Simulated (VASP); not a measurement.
# SiNi (Pnma) in VASP: electric field gradients with PBE

Aim: the electric field gradients of SiNi with PBE.

Everything below comes from runs of VASP 6.6.1. Logs are shortened: lines on timing, memory, paths and dates and some standing lists are left out, and cuts for length are marked.

## (1) The cell of the first run

The structure is orthorhombic, space group Pnma (No. 62). Conventional cell: a = 5.173 Å, b = 3.338 Å, c = 5.605 Å, α = 90.00°, β = 90.00°, γ = 90.00°. Si (site symmetry m) has 6 Ni at 2.28 to 2.40 Å and 2 Si at 2.66 Å within 3.0 Å. Within 3.0 Å of Ni (site symmetry m) lie 6 Si at 2.28 to 2.40 Å and 4 Ni at 2.68 to 2.69 Å.

## (2) Electric field gradients, PBE, collinear spin, ferromagnetic start

Input file INCAR:

```
ALGO     = Normal         # electronic algorithm
EDIFF    = 1E-8           # SCF threshold, eV
ENCUT    = 520            # plane-wave cutoff, eV
GGA      = PE             # functional
ISIF     = 2              # what is computed and relaxed
ISMEAR   = -1             # smearing method
ISPIN    = 2              # spin polarisation
KPAR     = 4            
LASPH    = True           # aspherical terms in the spheres
LCHARG   = False          # write CHGCAR
LEFG     = True         
LMAXMIX  = 4              # l up to which the mixer works
LORBIT   = 11             # projections on sites
LREAL    = False          # projectors in reciprocal space
LWAVE    = False          # write WAVECAR
MAGMOM   = 0 0 0 0 1.5 1.5 1.5 1.5 # initial moments
NBANDS   = 42             # bands
NELM     = 150            # most SCF steps
PREC     = Accurate       # precision mode
SIGMA    = 0.02           # smearing width, eV
```

Input file KPOINTS:

```
k-points
0
Gamma
  9 13 8
```

Input file POSCAR:

```
SiNi
1.0
    5.1731000000      0.0000000000      0.0000000000
    0.0000000000      3.3381000000      0.0000000000
    0.0000000000      0.0000000000      5.6049000000
Si Ni
4 4
Direct
    0.3212800000      0.7500000000      0.0825000000
    0.1787200000      0.2500000000      0.5825000000
    0.8212800000      0.7500000000      0.4175000000
    0.6787200000      0.2500000000      0.9175000000
    0.0077900000      0.2500000000      0.1875200000
    0.4922100000      0.7500000000      0.6875200000
    0.5077900000      0.2500000000      0.3124800000
    0.9922100000      0.7500000000      0.8124800000
```

Potentials or basis: VASP PAW PBE potentials, release 64 (Si, Ni).

The run is started by

```sh
cat potpaw_PBE.64/Si/POTCAR potpaw_PBE.64/Ni/POTCAR > POTCAR
mpirun -np 4 vasp_std > vasp.out
```

OUTCAR:

```text
EDIFF = 1E-8
   ENCUT = 520
   GGA = PE
   ISIF = 2
   ISMEAR = -1
   ISPIN = 2
   LASPH = True
   LORBIT = 11
   LREAL = False
   NELM = 150
   PREC = Accurate

 ion  position               nearest neighbor table
   1  0.321  0.750  0.083-   8 2.28   7 2.32   7 2.32   6 2.38   5 2.40   5 2.40   4 2.66   4 2.66

   2  0.179  0.250  0.583-   7 2.28   8 2.32   8 2.32   5 2.38   6 2.40   6 2.40   3 2.66   3 2.66

   3  0.821  0.750  0.417-   6 2.28   5 2.32   5 2.32   8 2.38   7 2.40   7 2.40   2 2.66   2 2.66

   4  0.679  0.250  0.917-   5 2.28   6 2.32   6 2.32   7 2.38   8 2.40   8 2.40   1 2.66   1 2.66

   5  0.008  0.250  0.188-   4 2.28   3 2.32   3 2.32   2 2.38   1 2.40   1 2.40   7 2.68   7 2.68
                             8 2.69   8 2.69
   6  0.492  0.750  0.688-   3 2.28   4 2.32   4 2.32   1 2.38   2 2.40   2 2.40   8 2.68   8 2.68
                             7 2.69   7 2.69
   7  0.508  0.250  0.312-   2 2.28   1 2.32   1 2.32   4 2.38   3 2.40   3 2.40   5 2.68   5 2.68
                             6 2.69   6 2.69
   8  0.992  0.750  0.812-   1 2.28   2 2.32   2 2.32   3 2.38   4 2.40   4 2.40   6 2.68   6 2.68
                             5 2.69   5 2.69

  LATTYP: Found a simple orthorhombic cell.
 ALAT       =     3.3381000000
 B/A-ratio  =     1.5497139091
 C/A-ratio  =     1.6790689314

  Lattice vectors:

 A1 = (   0.0000000000,  -3.3381000000,   0.0000000000)
 A2 = (   5.1731000000,   0.0000000000,   0.0000000000)
 A3 = (   0.0000000000,   0.0000000000,   5.6049000000)

Analysis of symmetry for initial positions (statically):
=====================================================================
 Subroutine PRICEL returns:
 Original cell was already a primitive cell.

 Routine SETGRP: Setting up the symmetry group for a
 simple orthorhombic supercell.

 Subroutine GETGRP returns: Found  8 space group operations
 (whereof  2 operations were pure point group operations)
 out of a pool of  8 trial point group operations.

The static configuration has the point symmetry S_2 .
 The point group associated with its full space group is D_2h.

Analysis of symmetry for dynamics (positions and initial velocities):
=====================================================================
 Subroutine PRICEL returns:
 Original cell was already a primitive cell.

 Routine SETGRP: Setting up the symmetry group for a
 simple orthorhombic supercell.

 Subroutine GETGRP returns: Found  8 space group operations
 (whereof  2 operations were pure point group operations)
 out of a pool of  8 trial point group operations.

The dynamic configuration has the point symmetry S_2 .
 The point group associated with its full space group is D_2h.

Analysis of structural, dynamic, and magnetic symmetry:
=====================================================================
 Subroutine PRICEL returns:
 Original cell was already a primitive cell.

 Routine SETGRP: Setting up the symmetry group for a
 simple orthorhombic supercell.

 Subroutine GETGRP returns: Found  8 space group operations
 (whereof  2 operations were pure point group operations)
 out of a pool of  8 trial point group operations.

The overall configuration has the point symmetry S_2 .
 The point group associated with its full space group is D_2h.

 Subroutine INISYM returns: Found  8 space group operations
 (whereof  2 operations are pure point group operations),
 and found     1 'primitive' translations

----------------------------------------------------------------------------------------

                                     Primitive cell

  volume of cell :      96.7872

  direct lattice vectors                    reciprocal lattice vectors
     5.173100000  0.000000000  0.000000000     0.193307688  0.000000000  0.000000000
     0.000000000  3.338100000  0.000000000     0.000000000  0.299571613  0.000000000
     0.000000000  0.000000000  5.604900000     0.000000000  0.000000000  0.178415315

  length of vectors
     5.173100000  3.338100000  5.604900000     0.193307688  0.299571613  0.178415315

  position of ions in fractional coordinates (direct lattice)
     0.321280000  0.750000000  0.082500000
     0.178720000  0.250000000  0.582500000
     0.821280000  0.750000000  0.417500000
     0.678720000  0.250000000  0.917500000
     0.007790000  0.250000000  0.187520000
     0.492210000  0.750000000  0.687520000
[... 105 lines left out ...]
     AMIX_MAG =   1.60;   BMIX_MAG =  1.00
  volume/ion in A,a.u.               =      12.10        81.64
  Fermi-wavevector in a.u.,A,eV,Ry     =   1.364158  2.577886 25.319466  1.860928
  Thomas-Fermi vector in A             =   2.490499
   LORBIT       =     11    0 simple, 1 ext, 2 COOP (PROOUT), +10 PAW based schemes
   GGA     = PE    functional components
   LHFCALC =     F    Hartree Fock is set to
   AEXX    =    0.0000 exact exchange contribution
   IVDW    =     0    specifies the selected vdW correction
   LEPSILON=     F    determine dielectric tensor
   LRPA    =     F    only Hartree local field effects (RPA)
 spin polarized calculation
  energy-cutoff  :      520.00
  volume of cell :       96.79
 maximum number of plane-waves:      2628
 NGX is ok and might be reduce to    40

 number of electron      55.9999991 magnetization       0.0000097

 number of electron      55.9999991 magnetization      -0.0000043

 Free energy of the ion-electron system (eV)
  ---------------------------------------------------
  ext. energy  EPLUGINS =         0.00000000
  ---------------------------------------------------
  free energy    TOTEN  =       -47.59308705 eV

  energy without entropy =      -47.59087623  energy(sigma->0) =      -47.59198164

 E-fermi :  10.4326     XC(G=0): -12.2177

 val. band max:       10.4300818136   @ k =   0.3333   0.1538   0.3750
 cond. band min:      10.4453174136   @ k =   0.3333   0.2308   0.0000
 fundamental gap:      0.0152356001
 Fermi energy:        10.4326237377

 spin component 1

 k-point     1 :       0.0000    0.0000    0.0000
  band No.  band energies     occupation
      1      -2.5639      1.00000
      2       0.7375      1.00000
      3       2.1020      1.00000
      4       2.5961      1.00000
      5       3.9309      1.00000
      6       4.3938      1.00000
[... 1021 lines left out ...]
     39      18.1638      0.00000
     40      18.4922      0.00000

 [... further k-points ...]

 spin component 2

 k-point     1 :       0.0000    0.0000    0.0000
  band No.  band energies     occupation
      1      -2.5639      1.00000
      2       0.7375      1.00000
      3       2.1020      1.00000
      4       2.5961      1.00000
      5       3.9309      1.00000
      6       4.3938      1.00000
[... 1021 lines left out ...]
     39      18.1638      0.00000
     40      18.4922      0.00000

 [... further k-points ...]

 [bands above 40 left out]

------------------------ aborting loop because EDIFF is reached ----------------------------------------

  FORCE on cell =-STRESS in cart. coord.  units (eV):
  Direction    XX          YY          ZZ          XY          YZ          ZX
  --------------------------------------------------------------------------------------
  -------------------------------------------------------------------------------------
  Total        1.1708191      1.0717665      0.9993141      0.0000000      0.0000000      0.0000000
  in kB       19.3812727     17.7415958     16.5422479      0.0000000      0.0000000      0.0000000
  external PRESSURE =      17.8883722 kB  Pullay stress =       0.0000000 kB

 VOLUME and BASIS-vectors are now :
 -----------------------------------------------------------------------------
  energy-cutoff  :      520.00
  volume of cell :       96.79
      direct lattice vectors                 reciprocal lattice vectors
     5.173100000  0.000000000  0.000000000     0.193307688  0.000000000  0.000000000
     0.000000000  3.338100000  0.000000000     0.000000000  0.299571613  0.000000000
     0.000000000  0.000000000  5.604900000     0.000000000  0.000000000  0.178415315

 POSITION                                       TOTAL-FORCE (eV/Angst)
 -----------------------------------------------------------------------------------
      1.66201      2.50357      0.46240        -0.005699      0.000000      0.035481
      0.92454      0.83452      3.26485         0.005699     -0.000000      0.035481
      4.24856      2.50357      2.34005        -0.005699     -0.000000     -0.035481
      3.51109      0.83452      5.14250         0.005699     -0.000000     -0.035481
      0.04030      0.83452      1.05103         0.037829      0.000000      0.019012
      2.54625      2.50357      3.85348        -0.037829      0.000000      0.019012
      2.62685      0.83452      1.75142         0.037829     -0.000000     -0.019012
      5.13280      2.50357      4.55387        -0.037829      0.000000     -0.019012
 -----------------------------------------------------------------------------------
    total drift:                                0.000000      0.000000     -0.000000

  FREE ENERGIE OF THE ION-ELECTRON SYSTEM (eV)
  ---------------------------------------------------
  free  energy   TOTEN  =       -47.5930870517 eV

  energy  without entropy=      -47.5908762315  energy(sigma->0) =      -47.59198164

 Electric field gradients (V/A^2)
---------------------------------------------------------------------
 ion       V_xx      V_yy      V_zz      V_xy      V_xz      V_yz
---------------------------------------------------------------------
   1      -3.394     1.570     1.824    -0.000   -19.412     0.000
   2      -3.394     1.570     1.824     0.000    19.412    -0.000
   3      -3.394     1.570     1.824     0.000    19.412    -0.000
   4      -3.394     1.570     1.824    -0.000   -19.412     0.000
   5      -7.459     6.111     1.349    -0.000    -2.941     0.000
   6      -7.459     6.111     1.349    -0.000     2.941     0.000
   7      -7.459     6.111     1.349    -0.000     2.941     0.000
   8      -7.459     6.111     1.349    -0.000    -2.941     0.000
---------------------------------------------------------------------

 Electric field gradients after diagonalization (V/A^2)
 (convention: |V_zz| > |V_xx| > |V_yy|)
----------------------------------------------------------------------
 ion       V_xx      V_yy      V_zz     asymmetry (V_yy - V_xx)/ V_zz
----------------------------------------------------------------------
   1      18.802     1.570   -20.371       0.846
   2      18.802     1.570   -20.371       0.846
   3      18.802     1.570   -20.371       0.846
   4      18.802     1.570   -20.371       0.846
   5       6.111     2.240    -8.351       0.463
   6       6.111     2.240    -8.351       0.463
   7       6.111     2.240    -8.351       0.463
   8       6.111     2.240    -8.351       0.463
----------------------------------------------------------------------

           NMR quadrupolar parameters

 Cq : quadrupolar parameter    Cq=e*Q*V_zz/h
 eta: asymmetry parameters     (V_yy - V_xx)/ V_zz
 Q  : nuclear electric quadrupole moment in mb (millibarn)
----------------------------------------------------------------------
 ion       Cq(MHz)       eta       Q (mb)
----------------------------------------------------------------------
   1      -0.049       0.846       1.000
   2      -0.049       0.846       1.000
   3      -0.049       0.846       1.000
   4      -0.049       0.846       1.000
   5      -0.020       0.463       1.000
   6      -0.020       0.463       1.000
   7      -0.020       0.463       1.000
   8      -0.020       0.463       1.000
----------------------------------------------------------------------

 total charge

# of ion       s       p       d       tot
------------------------------------------
    1        0.761   0.854   0.000   1.615
    2        0.761   0.854   0.000   1.615
    3        0.761   0.854   0.000   1.615
    4        0.761   0.854   0.000   1.615
    5        0.498   0.640   8.446   9.585
    6        0.498   0.640   8.446   9.585
    7        0.498   0.640   8.446   9.585
    8        0.498   0.640   8.446   9.585
--------------------------------------------------
tot          5.038   5.975  33.786  44.799

 magnetization (x)

# of ion       s       p       d       tot
------------------------------------------
    1       -0.000   0.000   0.000   0.000
    2       -0.000   0.000   0.000   0.000
    3       -0.000   0.000   0.000   0.000
    4       -0.000   0.000   0.000   0.000
    5        0.000   0.000  -0.000  -0.000
    6        0.000   0.000  -0.000  -0.000
    7        0.000   0.000  -0.000  -0.000
    8        0.000   0.000  -0.000  -0.000
--------------------------------------------------
tot          0.000   0.000  -0.000  -0.000
```

It took 3.8 min on 4 MPI ranks of Intel Xeon 6975P-C (Granite Rapids), shared host; peak memory 0.94 GiB.

What came out:

- Free energy: -47.5931 eV
- Pressure: 1.8 GPa
- Largest force: 0.042 eV/Å
- Band gap on the k mesh: zero (filled and empty bands overlap)
- Net moment: 0.00 μB per cell
- Largest electric field gradient by atom: Si -20.4; Ni -8.4 V/Å²
- Valence electrons inside the program's atomic spheres: Si 1.61; Ni 9.59

Forces on the atoms (eV/Å):
```
Si  -0.006  0.000  0.035
Si   0.006  0.000  0.035
Si  -0.006  0.000 -0.035
Si   0.006  0.000 -0.035
Ni   0.038  0.000  0.019
Ni  -0.038  0.000  0.019
Ni   0.038  0.000 -0.019
Ni  -0.038  0.000 -0.019
```

Levels at points of the mesh, in eV from the Fermi level:
Spin up:
| k point | band 25 | band 26 | band 27 | band 28 | band 29 | band 30 | band 31 | band 32 |
| --- | --- | --- | --- | --- | --- | --- | --- | --- |
| (0.00, 0.00, 0.00) | -1.85 | -1.17 | -0.98 | -0.97 | 0.56 | 1.22 | 3.38 | 4.06 |
| (0.00, 0.00, 0.50) | -1.48 | -1.48 | -0.28 | -0.28 | 1.06 | 1.06 | 3.28 | 3.28 |
Spin down:
```tsv
k point	band 26	band 27	band 28	band 29	band 30	band 31
(0.00, 0.00, 0.00)	-1.17	-0.98	-0.97	0.56	1.22	3.38
(0.00, 0.00, 0.50)	-1.48	-0.28	-0.28	1.06	1.06	3.28
```

Electric field gradients, principal values (V/Å²):
```csv
atom,least,middle,greatest (by size)
1 Si,1.570,18.802,-20.371
2 Si,1.570,18.802,-20.371
3 Si,1.570,18.802,-20.371
4 Si,1.570,18.802,-20.371
5 Ni,2.240,6.111,-8.351
6 Ni,2.240,6.111,-8.351
7 Ni,2.240,6.111,-8.351
8 Ni,2.240,6.111,-8.351
```

Caveat: the moments typed at the start vanished in this run; without QUAD_EFG the Cq values of the log hold for a quadrupole moment of 1 mb, not for the nuclei.
